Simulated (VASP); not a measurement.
# LuMnIn (P-6m2) in VASP: a series of runs

Aim: see how the results for LuMnIn move with the level of theory and the settings. Levels: revPBE, RPBE, BLYP. Tasks: single point.

Everything below comes from runs of VASP 6.6.1. Logs are shortened: lines on timing, memory, paths and dates and some standing lists are left out, and cuts for length are marked.

## 1. The cell of the first run

The structure is hexagonal, space group P-6m2 (No. 187). Conventional cell: a = 4.780 Å, b = 4.780 Å, c = 3.434 Å, α = 90.00°, β = 90.00°, γ = 120.00°. Within 4.3 Å of Lu (site symmetry -6m2) lie 6 Mn at 3.25 Å and 6 In at 3.25 Å and 2 Lu at 3.43 Å. In (site symmetry -6m2) has 3 Mn at 2.76 Å and 6 Lu at 3.25 Å and 2 In at 3.43 Å within 3.6 Å. Mn (site symmetry -6m2) has 3 In at 2.76 Å and 6 Lu at 3.25 Å and 2 Mn at 3.43 Å within 3.6 Å.

## 2. Single point, revPBE, collinear spin, ferromagnetic start

INCAR

```
SYSTEM = LuMnIn
  ALGO = Normal
  EDIFF = 1E-6
  ENCUT = 520
  GGA = RE
  ISIF = 2
  ISMEAR = -1
  ISPIN = 2
  LASPH = .TRUE.
  LCHARG = .FALSE.
  LMAXMIX = 4
  LORBIT = 11
  LREAL = .FALSE.
  LWAVE = .FALSE.
  MAGMOM = 0 0 4
  NBANDS = 36
  NELM = 150
  PREC = Accurate
  SIGMA = 0.05
```

KPOINTS

```
k-points
0
G
  7 7 8
  0 0 0
```

POSCAR

```
LuMnIn
1.0
    4.7802396124      0.0000000000      0.0000000000
   -2.3901198062      4.1398089405      0.0000000000
    0.0000000000      0.0000000000      3.4344409877
Lu In Mn
1 1 1
Direct
    0.0000000000      0.0000000000      0.0000000000
    0.6666666667      0.3333333333      0.5000000000
    0.3333333333      0.6666666667      0.5000000000
```

Potentials or basis: VASP PAW PBE potentials, release 64 (Lu, In_d, Mn_pv).

Started as:

```console
$ cat potpaw_PBE.64/Lu/POTCAR potpaw_PBE.64/In_d/POTCAR potpaw_PBE.64/Mn_pv/POTCAR > POTCAR
$ mpirun -np 1 vasp_std > vasp.out
```

OUTCAR:

```text
SYSTEM = LuMnIn
   EDIFF = 1E-6
   ENCUT = 520
   GGA = RE
   ISIF = 2
   ISMEAR = -1
   ISPIN = 2
   LASPH = .TRUE.
   LORBIT = 11
   LREAL = .FALSE.
   NELM = 150
   PREC = Accurate

 ion  position               nearest neighbor table
   1  0.000  0.000  0.000-   2 3.25   3 3.25   2 3.25   3 3.25   3 3.25   3 3.25   2 3.25   2 3.25
                             2 3.25   2 3.25   3 3.25   3 3.25
   2  0.667  0.333  0.500-   3 2.76   3 2.76   3 2.76   1 3.25   1 3.25   1 3.25   1 3.25   1 3.25
                             1 3.25
   3  0.333  0.667  0.500-   2 2.76   2 2.76   2 2.76   1 3.25   1 3.25   1 3.25   1 3.25   1 3.25
                             1 3.25

  LATTYP: Found a hexagonal cell.
 ALAT       =     4.7802396124
 C/A-ratio  =     0.7184662833

  Lattice vectors:

 A1 = (   4.7802396124,   0.0000000000,   0.0000000000)
 A2 = (  -2.3901198062,   4.1398089405,   0.0000000000)
 A3 = (   0.0000000000,   0.0000000000,   3.4344409877)

Analysis of symmetry for initial positions (statically):
=====================================================================
 Subroutine PRICEL returns:
 Original cell was already a primitive cell.

 Routine SETGRP: Setting up the symmetry group for a
 hexagonal supercell.

 Subroutine GETGRP returns: Found 12 space group operations
 (whereof 12 operations were pure point group operations)
 out of a pool of 24 trial point group operations.

The static configuration has the point symmetry D_3h.

Analysis of symmetry for dynamics (positions and initial velocities):
=====================================================================
 Subroutine PRICEL returns:
 Original cell was already a primitive cell.

 Routine SETGRP: Setting up the symmetry group for a
 hexagonal supercell.

 Subroutine GETGRP returns: Found 12 space group operations
 (whereof 12 operations were pure point group operations)
 out of a pool of 24 trial point group operations.

The dynamic configuration has the point symmetry D_3h.

Analysis of structural, dynamic, and magnetic symmetry:
=====================================================================
 Subroutine PRICEL returns:
 Original cell was already a primitive cell.

 Routine SETGRP: Setting up the symmetry group for a
 hexagonal supercell.

 Subroutine GETGRP returns: Found 12 space group operations
 (whereof 12 operations were pure point group operations)
 out of a pool of 24 trial point group operations.

The overall configuration has the point symmetry D_3h.

 Subroutine INISYM returns: Found 12 space group operations
 (whereof 12 operations are pure point group operations),
 and found     1 'primitive' translations

----------------------------------------------------------------------------------------

                                     Primitive cell

  volume of cell :      67.9651

  direct lattice vectors                    reciprocal lattice vectors
     4.780239612  0.000000000  0.000000000     0.209194534  0.120778521  0.000000000
    -2.390119806  4.139808941  0.000000000     0.000000000  0.241557041  0.000000000
     0.000000000  0.000000000  3.434440988     0.000000000  0.000000000  0.291168200

  length of vectors
     4.780239612  4.780239612  3.434440988     0.241557041  0.241557041  0.291168200

  position of ions in fractional coordinates (direct lattice)
     0.000000000  0.000000000  0.000000000
     0.666666667  0.333333333  0.500000000
     0.333333333  0.666666667  0.500000000

  ion indices of the primitive-cell ions
   primitive index   ion index
                 1           1
                 2           2
                 3           3

----------------------------------------------------------------------------------------

 KPOINTS: k-points

Automatic generation of k-mesh.
 Grid dimensions read from file:
 generate k-points for:    7    7    8

 Generating k-lattice:

  Cartesian coordinates                     Fractional coordinates (reciprocal lattice)
     0.029884933  0.017254074  0.000000000     0.142857143  0.000000000  0.000000000
     0.000000000  0.034508149  0.000000000     0.000000000  0.142857143  0.000000000
     0.000000000  0.000000000  0.036396025     0.000000000  0.000000000  0.125000000

  Length of vectors
     0.034508149  0.034508149  0.036396025

  Shift w.r.t. Gamma in fractional coordinates (k-lattice)
     0.000000000  0.000000000  0.000000000

 Subroutine IBZKPT returns following result:
 ===========================================

 Found     40 irreducible k-points:

 Following reciprocal coordinates:
            Coordinates               Weight
  0.000000  0.000000  0.000000      1.000000
  0.142857  0.000000  0.000000      6.000000
  0.285714 -0.000000  0.000000      6.000000
  0.428571  0.000000  0.000000      6.000000
  0.142857  0.142857  0.000000      6.000000
  0.285714  0.142857  0.000000     12.000000
[... 16 lines left out ...]
  0.428571  0.142857  0.250000     12.000000
  0.285714  0.285714  0.250000     12.000000
[... 93 lines left out ...]

 k-point     3 :       0.2857   -0.0000    0.0000
  band No.  band energies     occupation
      1     -50.8341      1.00000
      2     -44.5160      1.00000
      3     -44.5160      1.00000
      4     -44.4072      1.00000
      5     -21.4901      1.00000
      6     -21.4837      1.00000
[... 28 lines left out ...]
     35      13.1714      0.00000
     36      14.6165      0.00000
[... 742 lines left out ...]
 k-point    23 :       0.4286    0.1429    0.2500
  band No.  band energies     occupation
      1     -50.8290      1.00000
      2     -44.5157      1.00000
      3     -44.5156      1.00000
      4     -44.4118      1.00000
      5     -21.4777      1.00000
      6     -21.4714      1.00000
[... 28 lines left out ...]
     35      13.5738      0.00000
     36      13.7436      0.00000

 k-point    24 :       0.2857    0.2857    0.2500
  band No.  band energies     occupation
      1     -50.8290      1.00000
      2     -44.5157      1.00000
      3     -44.5156      1.00000
      4     -44.4118      1.00000
      5     -21.4763      1.00000
      6     -21.4735      1.00000
[... 28 lines left out ...]
     35      12.9070      0.00000
     36      14.3339      0.00000

 [... further k-points ...]

 spin component 2

 k-point     1 :       0.0000    0.0000    0.0000
  band No.  band energies     occupation
      1     -50.8840      1.00000
      2     -40.6230      1.00000
      3     -40.6230      1.00000
      4     -40.4965      1.00000
      5     -21.5585      1.00000
      6     -21.5585      1.00000
[... 28 lines left out ...]
     35      12.9018      0.00000
     36      13.3596      0.00000

 k-point     2 :       0.1429    0.0000    0.0000
  band No.  band energies     occupation
      1     -50.8840      1.00000
      2     -40.6230      1.00000
      3     -40.6230      1.00000
      4     -40.4965      1.00000
      5     -21.5609      1.00000
      6     -21.5589      1.00000
[... 28 lines left out ...]
     35      13.1825      0.00000
     36      13.9030      0.00000

 k-point     3 :       0.2857   -0.0000    0.0000
  band No.  band energies     occupation
      1     -50.8840      1.00000
      2     -40.6231      1.00000
      3     -40.6230      1.00000
      4     -40.4965      1.00000
      5     -21.5664      1.00000
      6     -21.5599      1.00000
[... 28 lines left out ...]
     35      13.5140      0.00000
     36      14.9508      0.00000
[... 742 lines left out ...]
 k-point    23 :       0.4286    0.1429    0.2500
  band No.  band energies     occupation
      1     -50.8786      1.00000
      2     -40.6227      1.00000
      3     -40.6225      1.00000
      4     -40.5024      1.00000
      5     -21.5538      1.00000
      6     -21.5490      1.00000
[... 28 lines left out ...]
     35      13.7693      0.00000
     36      14.2497      0.00000

 k-point    24 :       0.2857    0.2857    0.2500
  band No.  band energies     occupation
      1     -50.8786      1.00000
      2     -40.6227      1.00000
      3     -40.6225      1.00000
      4     -40.5024      1.00000
      5     -21.5523      1.00000
      6     -21.5495      1.00000
[... 28 lines left out ...]
     35      13.4383      0.00000
     36      14.6131      0.00000

 [... further k-points ...]

------------------------ aborting loop because EDIFF is reached ----------------------------------------

  FORCE on cell =-STRESS in cart. coord.  units (eV):
  Direction    XX          YY          ZZ          XY          YZ          ZX
  --------------------------------------------------------------------------------------
  -------------------------------------------------------------------------------------
  Total        0.0447846      0.0447846      0.0433458      0.0000000      0.0000000      0.0000000
  in kB        1.0557301      1.0557301      1.0218131      0.0000000      0.0000000      0.0000000
  external PRESSURE =       1.0444244 kB  Pullay stress =       0.0000000 kB

 VOLUME and BASIS-vectors are now :
 -----------------------------------------------------------------------------
  energy-cutoff  :      520.00
  volume of cell :       67.97
      direct lattice vectors                 reciprocal lattice vectors
     4.780239612  0.000000000  0.000000000     0.209194534  0.120778521  0.000000000
    -2.390119806  4.139808941  0.000000000     0.000000000  0.241557041  0.000000000
     0.000000000  0.000000000  3.434440988     0.000000000  0.000000000  0.291168200

 POSITION                                       TOTAL-FORCE (eV/Angst)
 -----------------------------------------------------------------------------------
      0.00000      0.00000      0.00000         0.000000      0.000000      0.000000
      2.39012      1.37994      1.71722         0.000000      0.000000      0.000000
     -0.00000      2.75987      1.71722        -0.000000      0.000000      0.000000
 -----------------------------------------------------------------------------------
    total drift:                               -0.000000      0.000000     -0.000000

  FREE ENERGIE OF THE ION-ELECTRON SYSTEM (eV)
  ---------------------------------------------------
  free  energy   TOTEN  =       -15.3953616930 eV

  energy  without entropy=      -15.3825908433  energy(sigma->0) =      -15.38897627

 total charge

# of ion       s       p       d       f       tot
--------------------------------------------------
    1        2.263   6.064   0.757  13.967  23.051
    2        0.891   0.833   9.833   0.000  11.557
    3        0.307   6.201   4.914   0.000  11.423
--------------------------------------------------
tot          3.461  13.098  15.505  13.967  46.031

 magnetization (x)

# of ion       s       p       d       f       tot
--------------------------------------------------
    1       -0.026  -0.009  -0.129   0.004  -0.159
    2       -0.011  -0.031   0.003   0.000  -0.039
    3        0.040   0.034   3.626   0.000   3.700
--------------------------------------------------
tot          0.004  -0.006   3.500   0.004   3.502
```

Wall time 83 s (1 thread of Intel Xeon 6975P-C (Granite Rapids), shared host); peak memory 0.32 GiB.

What came out:

* Free energy: -15.3954 eV
* Pressure: 0.1 GPa
* Net moment: 3.55 μB per cell
* Site moments: Lu -0.16; In -0.04; Mn +3.70 μB
* Valence electrons inside the program's atomic spheres: Lu 23.05; In 11.56; Mn 11.42

Levels at points of the mesh, in eV from the Fermi level:
Spin up:
```
           k point  band 25  band 26  band 27  band 28  band 29  band 30
(0.00, 0.00, 0.00)    -2.35    -0.58    -0.58     0.28     2.21     3.70
(0.00, 0.00, 0.50)    -2.87    -1.54     1.25     1.25     2.65     2.65
```
Spin down:
```
           k point  band 22  band 23  band 24  band 25  band 26  band 27
(0.00, 0.00, 0.00)    -1.62    -0.96     0.26     0.68     0.68     1.14
(0.00, 0.00, 0.50)    -1.25    -1.25    -0.25    -0.25     1.86     2.28
```

Caveat: the PAW data sets were made with another functional, which shifts forces and pressure a little; spin-orbit coupling is left out, which moves the levels of the heavy elements.

## 3. Single point, RPBE, collinear spin, ferromagnetic start

This run uses another cell than the first one, of 22.90 Å³/atom.

INCAR

```
SYSTEM = LuMnIn
PREC = Accurate
ENCUT = 520
EDIFF = 1E-6
ISMEAR = -1
SIGMA = 0.05
LREAL = .FALSE.
LASPH = .TRUE.
NELM = 150
ALGO = Normal
ISIF = 2
LWAVE = .FALSE.
LCHARG = .FALSE.
ISPIN = 2
MAGMOM = 0 0 4
LORBIT = 11
LMAXMIX = 4
GGA = RP
NBANDS = 36
```

KPOINTS

```
Automatic mesh
0
G
  7 7 8
  0 0 0
```

POSCAR

```
LuMnIn
1.0
    4.7975047556      0.0000000000      0.0000000000
   -2.3987523778      4.1547609931      0.0000000000
    0.0000000000      0.0000000000      3.4472946441
Lu In Mn
1 1 1
Direct
    0.0000000000      0.0000000000      0.0000000000
    0.6666666667      0.3333333333      0.5000000000
    0.3333333333      0.6666666667      0.5000000000
```

Potentials or basis: VASP PAW PBE potentials, release 64 (Lu, In_d, Mn_pv).

Started as:

```console
$ cat potpaw_PBE.64/Lu/POTCAR potpaw_PBE.64/In_d/POTCAR potpaw_PBE.64/Mn_pv/POTCAR > POTCAR
$ mpirun -np 1 vasp_std > vasp.out
```

Wall time 85 s (1 thread of Intel Xeon 6975P-C (Granite Rapids), shared host); peak memory 0.33 GiB.

Results (log left out):

```yaml
Free_energy: -15.2063 eV
Pressure: 0.1 GPa
Net_moment: 3.56 μB per cell
Site_moments: Lu -0.16; In -0.04; Mn +3.73 μB
Valence_electrons_inside_the_program's_atomic_spheres: Lu 23.04; In 11.54; Mn 11.41
```

Levels at points of the mesh, in eV from the Fermi level:
Spin up:
```csv
k point,band 23,band 24,band 25,band 26,band 27,band 28,band 29,band 30,band 31,band 32
"(0.00, 0.00, 0.00)",-2.94,-2.39,-2.39,-0.58,-0.58,0.29,2.16,3.64,3.64,4.22
"(0.00, 0.00, 0.50)",-3.23,-2.90,-2.90,-1.59,1.23,1.23,2.62,2.62,2.91,2.91
```
Spin down:
| k point | band 20 | band 21 | band 22 | band 23 | band 24 | band 25 | band 26 | band 27 | band 28 | band 29 |
| --- | --- | --- | --- | --- | --- | --- | --- | --- | --- | --- |
| (0.00, 0.00, 0.00) | -5.16 | -1.60 | -1.60 | -0.95 | 0.25 | 0.68 | 0.68 | 1.15 | 1.15 | 3.35 |
| (0.00, 0.00, 0.50) | -5.06 | -3.92 | -1.23 | -1.23 | -0.23 | -0.23 | 1.86 | 2.26 | 2.26 | 3.26 |

Caveat: the PAW data sets were made with another functional, which shifts forces and pressure a little; spin-orbit coupling is left out, which moves the levels of the heavy elements.

## 4. Single point, BLYP, collinear spin, ferromagnetic start

This run uses another cell than the first one, of 22.93 Å³/atom.

INCAR

```
PREC     = Accurate       # precision mode
ENCUT    = 520            # plane-wave cutoff, eV
EDIFF    = 1E-6           # SCF threshold, eV
ISMEAR   = -1             # smearing method
SIGMA    = 0.05           # smearing width, eV
LREAL    = False          # projectors in reciprocal space
LASPH    = True           # aspherical terms in the spheres
NELM     = 150            # most SCF steps
ALGO     = Normal         # electronic algorithm
ISIF     = 2              # what is computed and relaxed
LWAVE    = False          # write WAVECAR
LCHARG   = False          # write CHGCAR
ISPIN    = 2              # spin polarisation
MAGMOM   = 0 0 4          # initial moments
LORBIT   = 11             # projections on sites
LMAXMIX  = 4              # l up to which the mixer works
GGA      = B5             # functional
ALDAX    = 1.0          
AGGAX    = 1.0          
AGGAC    = 1.0          
ALDAC    = 0.0          
NBANDS   = 36             # bands
```

KPOINTS

```
regular mesh
0
Gamma
  7 7 8
```

POSCAR

```
LuMnIn
1.0
    4.7782328843      0.0000000000      0.0000000000
   -2.3891164422      4.1380710630      0.0000000000
    0.0000000000      0.0000000000      3.4787974581
Lu In Mn
1 1 1
Direct
    0.0000000000      0.0000000000      0.0000000000
    0.6666666667      0.3333333333      0.5000000000
    0.3333333333      0.6666666667      0.5000000000
```

Started as:

```console
$ cat potpaw_PBE.64/Lu/POTCAR potpaw_PBE.64/In_d/POTCAR potpaw_PBE.64/Mn_pv/POTCAR > POTCAR
$ mpirun -np 1 vasp_std > vasp.out
```

Run time: 96 s. Hardware: 1 thread of Intel Xeon 6975P-C (Granite Rapids), shared host; peak memory 0.34 GiB.

Results (log left out):

```
Free energy                                           : -13.3473 eV
Pressure                                              : 0.3 GPa
Net moment                                            : 3.48 μB per cell
Site moments                                          : Lu -0.13; In -0.03; Mn +3.55 μB
Valence electrons inside the program's atomic spheres : Lu 23.08; In 11.60; Mn 11.50
```

Levels at points of the mesh, in eV from the Fermi level:
Spin up:
| k point | band 24 | band 25 | band 26 | band 27 | band 28 | band 29 | band 30 | band 31 |
| --- | --- | --- | --- | --- | --- | --- | --- | --- |
| (0.00, 0.00, 0.00) | -2.12 | -2.12 | -0.45 | -0.45 | 0.23 | 2.24 | 3.89 | 3.89 |
| (0.00, 0.00, 0.50) | -2.62 | -2.62 | -1.36 | 1.26 | 1.26 | 2.54 | 2.54 | 3.03 |
Spin down:
```tsv
k point	band 20	band 21	band 22	band 23	band 24	band 25	band 26	band 27	band 28	band 29
(0.00, 0.00, 0.00)	-5.32	-1.54	-1.54	-0.92	0.28	0.66	0.66	0.93	0.93	3.29
(0.00, 0.00, 0.50)	-5.19	-3.73	-1.29	-1.29	-0.29	-0.29	1.65	2.21	2.21	3.15
```

Caveat: the PAW data sets were made with another functional, which shifts forces and pressure a little; spin-orbit coupling is left out, which moves the levels of the heavy elements.

## 5. Summary

```tsv
level	cell	gap on the mesh (eV)	pressure (GPa)	moment (μB)
revPBE	a = 4.780, b = 4.780, c = 3.434 Å, angles 90.0, 90.0, 120.0°, 3 atoms	none	0.1	3.55
RPBE	a = 4.798, b = 4.798, c = 3.447 Å, angles 90.0, 90.0, 120.0°, 3 atoms	none	0.1	3.56
BLYP	a = 4.778, b = 4.778, c = 3.479 Å, angles 90.0, 90.0, 120.0°, 3 atoms	none	0.3	3.48
```

Alike in all rows: task single point; potentials or basis VASP PAW PBE potentials, release 64 (Lu, In_d, Mn_pv); spin collinear, ferromagnetic start; k mesh 7 × 7 × 8; cutoff (eV) 520; smearing fermi-dirac 0.05 eV.

Caveats: the PAW data sets were made with another functional, which shifts forces and pressure a little; spin-orbit coupling is left out, which moves the levels of the heavy elements.

Absolute energies hang on the potentials; compare differences alone.
